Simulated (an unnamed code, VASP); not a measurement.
CoRu in VASP and in the unnamed code

```
CELL_PARAMETERS angstrom
2.58312 0.00000 0.00000
-1.29156 2.23704 0.00000
0.00000 0.00000 4.74944
ATOMIC_POSITIONS crystal
Co 0.00000 0.00000 0.50000
Ru 0.00000 0.00000 0.00000
```

Alike in both runs: functional PBE; k mesh 6 × 6 × 4; occupations gaussian, width 0.1 eV; collinear spin.

The unnamed code relaxed the structure, and its values are those at the end. VASP's run is a single point on that final structure, the one shown.

|  | VASP | unnamed code |
| --- | --- | --- |
| version | VASP 6.6.1 | unnamed code |
| potentials or method | VASP PAW PBE potentials, release 64 (Co, Ru_pv) | scalar-relativistic, plane waves, PAW |
| plane-wave cutoff (eV) | 600 | 420 |
| valence electrons in the cell | 23 | 33 |

|  | VASP | unnamed code | unnamed code less VASP |
| --- | --- | --- | --- |
| gap on the k mesh at the Fermi level (eV) | none | none | - |
| pressure (GPa) | -0.2 | 0.0 | +0.17 |
| net moment per atom (μB) | 0.81 | 0.82 | +0.015 |
| size of the moment on the site where the two differ most (μB) | 1.36 | 1.39 | +0.033 |

Site moments also hang on the region over which each program counts them. A gap of «none» marks a metal or a gap that the smearing closes. The functional is the same, so the differences come from potentials, cutoffs and numerics. VASP's potentials hold 23 valence electrons a cell and the unnamed code's 33, so a difference there can come from the potentials and not from the codes.

The k mesh is coarse, so the values compare programs but aren't converged.

Run times:

- unnamed code: 18 s of wall time on 1 thread of an Intel Xeon Platinum 8488C (Sapphire Rapids), started by `dft run input.yaml --threads 1 --pin off --max-ram 2560MiB --backend cpu --events-out ev --progress --plain --runs-dir out`.

Each run was timed once on a host shared with other jobs, which can slow it. The unnamed code's time covers its whole relaxation, of 11 steps. The unnamed code was a development build.
